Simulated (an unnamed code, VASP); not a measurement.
# Two plane-wave programs on Si

File INCAR:

```
SYSTEM = Si
ALGO = Normal ; EDIFF = 1E-6
EDIFFG = -0.04 ; ENCUT = 600
GGA = PE ; IBRION = 2
ISIF = 3 ; ISMEAR = 0
LASPH = .True. ; LCHARG = .False.
LREAL = .False. ; LWAVE = .False.
NELM = 100 ; NSW = 90
PREC = Accurate ; SIGMA = 0.1
```

Contents of KPOINTS:

```
k-points
0
Gamma
  4 6 4
  0 0 0
```

POSCAR

```
Si
1.0
    4.7495644304      0.0000000000      0.0000000000
    0.6553594675      3.5642743519      0.0000000000
    1.6871173795     -1.2012631792      4.2955676892
Si
3
Direct
    0.0652735319      0.6760499214      0.9451597467
    0.6304284110      0.1254142019      0.7242208550
    0.6593747995      0.3554993289      0.4251588523
```

Input for the unnamed code:

```yaml
crystal:
  lattice:
    - [4.7495644304, 0.0, 0.0]
    - [0.6553594675, 3.5642743519, 0.0]
    - [1.6871173795, -1.2012631792, 4.2955676892]
  atoms:
    - { symbol: Si, position: [0.0652735319, 0.6760499214, 0.9451597467] }
    - { symbol: Si, position: [0.630428411, 0.1254142019, 0.724220855] }
    - { symbol: Si, position: [0.6593747995, 0.3554993289, 0.4251588523] }
basis:
  ecutwfc: 420
kpoints:
  mp_grid: { grid: [4, 6, 4] }
hamiltonian:
  xc: pbe
scf:
  occupations: { method: gaussian, width: 0.1 }
  lower_state_search: "off"
output:
  forces: true
  stress: true
  eigenvalues: true
relax:
  adjacent_minimum: "off"
  f_tol: 0.04
  max_steps: 70
  cell: { stress_tol: 0.4 }
```

Alike in both runs: task relaxation of cell and atoms; functional PBE; k mesh 4 × 6 × 4; occupations gaussian, width 0.1 eV; no spin polarisation.

```csv
,VASP,unnamed code
version,VASP 6.6.1,unnamed code
potentials or method,"VASP PAW PBE potentials, release 64 (Si), cutoff 600 eV","scalar-relativistic, plane waves, PAW"
valence electrons in the cell,12,12
```

|  | VASP | unnamed code | unnamed code less VASP |
| --- | --- | --- | --- |
| gap on the k mesh at the Fermi level, each at its own relaxed structure (eV) | none | none | - |
| relaxed volume (Å³/atom) | 16.50 | 15.08 | -1.423 |
| relaxed cell length with the largest relative difference (Å) | 3.807 | 3.599 | -0.2081 |

A gap of «none» marks a metal or a gap that the smearing closes. One of these differences is far larger than is usual between the two programs; its cause wasn't traced.

The k mesh is coarse, so the values compare programs but aren't converged. Noted on VASP's run: the volume moved by over 15 %.
